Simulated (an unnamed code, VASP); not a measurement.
**GaN: VASP beside the unnamed code**

```xyz
2
Lattice="3.2065 0.0000 0.0000 -1.6033 2.7769 0.0000 0.0000 0.0000 23.8000" Properties=species:S:1:pos:R:3 pbc="T T T"
Ga    0.0000    1.8513    7.0000
N     1.6033    0.9256    7.0000
```

Alike in both runs: functional PBE; dispersion D3(BJ); k mesh 12 × 12 × 1; occupations gaussian, width 0.03 eV; no spin polarisation.

The unnamed code relaxed the structure, and its values are those at the end. VASP's run is a single point on that final structure, the one shown.

```csv
,VASP,unnamed code
version,VASP 6.6.1,unnamed code
potentials or method,"VASP PAW PBE potentials, release 64 (Ga_d, N)","scalar-relativistic, plane waves, PAW"
plane-wave cutoff (eV),520,420
valence electrons in the cell,18,18
```

VASP gave:

* gap on the k mesh at the Fermi level (eV): 2.19
* least direct gap on the mesh (eV): 2.48

Task: What did the unnamed code give for the same quantities?

Result: gap on the k mesh at the Fermi level (eV): 2.19; least direct gap on the mesh (eV): 2.47.

The unnamed code's warnings: slab cell height set, structure snapped to symmetry, xc potential rough in thin density.

Run times:

|  | VASP | unnamed code |
| --- | --- | --- |
| wall time | not given | 8.7 s |
| run on | 1 core | 4 threads |
| processor | Intel Xeon 8259CL | AMD EPYC 7R43 (Zen 3) |
| launch command | `mpirun -np 1 vasp_std > vasp.out` | `dft run input.yaml --threads 4 --pin off --max-ram 10240MiB --backend cpu --events-out ev --progress --plain --runs-dir out` |

Each run was timed once on a shared host, so it is rough. The unnamed code's time covers its whole relaxation, of 4 steps. The unnamed code was a development build.
